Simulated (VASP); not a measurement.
The system is TlPdN.

```
CELL_PARAMETERS angstrom
4.49840 0.00000 0.00000
-2.24920 3.89573 0.00000
0.00000 0.00000 6.92768
ATOMIC_POSITIONS crystal
Tl 0.00000 0.00000 0.25000
Tl 0.00000 0.00000 0.75000
Pd 0.33333 0.66667 0.75000
Pd 0.66667 0.33333 0.25000
N 0.33333 0.66667 0.25000
N 0.66667 0.33333 0.75000
```

The cell was generated, and may not be a known phase.

```yaml
Program: VASP 6.6.1
Task: relaxation of cell and atoms
Functional: PBE
Potentials_or_basis: VASP PAW PBE potentials, release 64 (Tl_d, Pd, N)
Cutoff: 600 eV
k_mesh: 3 × 3 × 2
Occupations: gaussian, width 0.15 eV
Spin: no spin polarisation
```

At the start: pressure -1.0 GPa; volume 20.23 Å³/atom.

Problem. How do energy, volume and symmetry change on relaxing?

Solution. Over 10 steps the energy falls by 107.0 meV/atom and the volume is 17.08 Å³/atom (-15.6 %); space group P6_3/mmc (No. 194, to 0.1 Å) before and after.

Step by step:
```csv
step,energy change (eV),largest force (eV/Å),pressure (GPa),volume (Å³)
1,0.0000,0.0000,-1.04,121.40
2,-0.1250,0.0000,-2.05,119.07
3,-0.4925,0.0000,-3.95,111.57
4,1.1375,0.0000,8.96,94.36
5,-0.5413,0.0000,-4.06,110.02
6,-0.5775,0.0000,-3.90,107.08
7,-0.6133,0.0000,-0.89,102.39
8,-0.6143,0.0000,-1.32,102.99
9,-0.6355,0.0000,-0.58,102.73
10,-0.6421,0.0000,0.08,102.47
```

Final structure:
```
Tl Pd N
1.0
     4.56629    0.00000    0.00000
    -2.28314    3.95452    0.00000
     0.00000    0.00000    5.67478
Tl Pd N
2 2 2
Cartesian
  0.0000 0.0000 1.4187
  0.0000 0.0000 4.2561
  0.0000 2.6363 4.2561
  2.2831 1.3182 1.4187
  0.0000 2.6363 1.4187
  2.2831 1.3182 4.2561
```

Caveat: the k points lie up to 0.55 Å⁻¹ apart in the final cell, too coarse for converged energies and pressures of a metal; the volume moved by over 15 % at a fixed basis, so the end points are rough.

The PBE cell relaxation behind this (6 atoms in its input) took 8.8 min of wall time on one MPI rank of Intel Xeon 8481C. Command: `mpirun -np 1 vasp_std > vasp.out`. The host was shared, so the time is rough.
